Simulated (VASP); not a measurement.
Runs of VASP 6.6.1 on Ti. The structure is that of space group Fd-3m (No. 227), or close to it. The cells are those of the table. This isn't the form of Ti at room conditions, which is hcp.

```csv
cell,gap on the mesh (eV),pressure (GPa)
"a = 3.946 Å, angles 60.0°, 2 atoms",none,4.5
"a = 4.005 Å, angles 60.0°, 2 atoms",none,2.7
"a = 4.225 Å, angles 60.0°, 2 atoms",none,(a)
"a = 4.172 Å, angles 60.0°, 2 atoms",none,-0.9
"a = 4.276 Å, angles 60.0°, 2 atoms",none,(b)
```

Alike in all rows: task single point; level RPBE; potentials or basis VASP PAW PBE potentials, release 64 (Ti_sv); no spin polarisation; k mesh 11 × 11 × 11; cutoff (eV) 500; smearing fermi-dirac 0.1 eV.

Problem. Estimate the missing entries.

Solution. (a) -1.7; (b) -2.3.

Caveats: the PAW data sets were made with another functional, which shifts forces and pressure a little; the cell stands under pressure (at least some runs).

A gap of «none» marks levels without a gap at the run's occupations.

Timing: 5 timed runs behind this (RPBE single point; inputs of 2 atoms) took 26 to 41 s of wall time each (median 36 s), on one MPI rank of Intel Xeon (Emerald Rapids) or Intel Xeon 8481C. Launch command: `mpirun -np 1 vasp_std > vasp.out`. The hosts were shared, so the times are rough.
